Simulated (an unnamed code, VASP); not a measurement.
**Two plane-wave programs on Ga3PN2**

INCAR

```
PREC = Accurate
ENCUT = 600
EDIFF = 1E-6
ISMEAR = 0
SIGMA = 0.1
LREAL = F
LASPH = T
NELM = 80
ALGO = Normal
ISIF = 3
LWAVE = F
LCHARG = F
GGA = PE
IBRION = 2
NSW = 90
EDIFFG = -0.04
```

Contents of KPOINTS:

```
regular mesh
0
Gamma
  6 6 4
```

File POSCAR:

```
Ga3PN2
1.0
    4.2899423000      0.0000000000      0.0000000000
   -2.1449711500      3.7151990100      0.0000000000
    0.0000000000      0.0000000000      6.7623570600
Ga P N
3 1 2
Direct
    0.0000000000      0.0000000000      0.5000000000
    0.6666666700      0.3333333300      0.6493157700
    0.3333333300      0.6666666700      0.3506842300
    0.0000000000      0.0000000000      0.0000000000
    0.6666666700      0.3333333300      0.2483411600
    0.3333333300      0.6666666700      0.7516588400
```

Input for the unnamed code:

```yaml
crystal:
  lattice:
    - [4.2899423, 0.0, 0.0]
    - [-2.14497115, 3.71519901, 0.0]
    - [0.0, 0.0, 6.76235706]
  atoms:
    - { symbol: Ga, position: [0.0, 0.0, 0.5] }
    - { symbol: Ga, position: [0.66666667, 0.33333333, 0.64931577] }
    - { symbol: Ga, position: [0.33333333, 0.66666667, 0.35068423] }
    - { symbol: P, position: [0.0, 0.0, 0.0] }
    - { symbol: "N", position: [0.66666667, 0.33333333, 0.24834116] }
    - { symbol: "N", position: [0.33333333, 0.66666667, 0.75165884] }
basis:
  ecutwfc: 420
kpoints:
  mp_grid: { grid: [6, 6, 4] }
hamiltonian:
  xc: pbe
scf:
  occupations: { method: gaussian, width: 0.1 }
  lower_state_search: "off"
output:
  forces: true
  stress: true
  eigenvalues: true
relax:
  adjacent_minimum: "off"
  f_tol: 0.04
  max_steps: 70
  cell: { stress_tol: 0.4 }
```

Change from the starting cell: species swapped into the Li3GdBi2 type (P-3m1, No. 164).

Alike in both runs: task relaxation of cell and atoms; functional PBE; k mesh 6 × 6 × 4; occupations gaussian, width 0.1 eV; no spin polarisation.

|  | VASP | unnamed code |
| --- | --- | --- |
| version | VASP 6.6.1 | unnamed code |
| potentials or method | VASP PAW PBE potentials, release 64 (Ga_d, P, N), cutoff 600 eV | scalar-relativistic, plane waves, PAW |
| valence electrons in the cell | 54 | 54 |

VASP gave:

- gap on the k mesh at the Fermi level, each at its own relaxed structure (eV): none
- relaxed volume (Å³/atom): 12.18
- relaxed cell length with the largest relative difference (Å): 3.171

Question: Which values does the unnamed code return?

Answer: gap on the k mesh at the Fermi level, each at its own relaxed structure (eV): none; relaxed volume (Å³/atom): 12.16; relaxed cell length with the largest relative difference (Å): 3.166.

A gap of «none» marks a metal or a gap that the smearing closes.

Noted on VASP's run: the volume moved by over 15 %.

Run times:

- unnamed code: 96 s of wall time on 1 thread of an AMD EPYC 7R43 (Zen 3), started by `dft run input.yaml --threads 1 --pin off --max-ram 2560MiB --backend cpu --events-out ev --progress --plain --runs-dir out`.

Each time is that of a single run on a shared host, so it is rough. The unnamed code's time covers its whole relaxation, of 18 steps. The unnamed code was a development build. These times show the scale of the cost.
